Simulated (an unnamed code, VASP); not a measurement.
## One calculation of Ti3Al5, two programs

```
CELL_PARAMETERS angstrom
4.07746 0.00000 0.00000
0.00000 4.07746 0.00000
0.00000 0.00000 8.08946
ATOMIC_POSITIONS crystal
Ti 0.00000 0.00000 0.50000
Ti 0.50000 0.50000 0.00000
Ti 0.50000 0.50000 0.50000
Al 0.00000 0.50000 0.25235
Al 0.00000 0.50000 0.74765
Al 0.50000 0.00000 0.25235
Al 0.50000 0.00000 0.74765
Al 0.00000 0.00000 0.00000
```

Change from the starting cell: strain +0.050 along x and y, -0.025 along z, atoms carried along.

Alike in both runs: task single point; functional PBEsol; k mesh 10 × 10 × 6; occupations gaussian, width 0.15 eV; no spin polarisation.

|  | VASP | unnamed code |
| --- | --- | --- |
| version | VASP 6.6.1 | unnamed code |
| potentials or method | VASP PAW PBE potentials, release 64 (Ti_sv, Al) | scalar-relativistic, plane waves, PAW |
| plane-wave cutoff (eV) | 520 | 420 |
| valence electrons in the cell | 51 | 51 |

VASP gave:

```
gap on the k mesh at the Fermi level (eV)                     : none
pressure (GPa)                                                : -7.0
traceless stress, the component that is largest in VASP (GPa) : 4.71
rms of the force components (eV/Å)                            : 0.051
```

Which values does the unnamed code return?

gap on the k mesh at the Fermi level (eV): none; pressure (GPa): -7.1; traceless stress, the component that is largest in VASP (GPa): 4.70; rms of the force components (eV/Å): 0.052.

VASP's potentials were made for PBE, not for PBEsol. Atom by atom the forces differ by 0.001 eV/Å (rms over components). A gap of «none» marks a metal or a gap that the smearing closes. With one functional, cell and mesh, what is left measures potentials, basis and numerics.

Cost of the runs:

- unnamed code: 9.9 s of wall time on 2 threads of an Intel Xeon Platinum 8375C (Ice Lake), started by `dft run input.yaml --threads 2 --pin off --max-ram 5120MiB --backend cpu --events-out ev --progress --plain --runs-dir out`.

Each time is that of a single run on a host shared with other jobs, which can slow it. A time includes anything else that the run computed. The unnamed code was a development build.
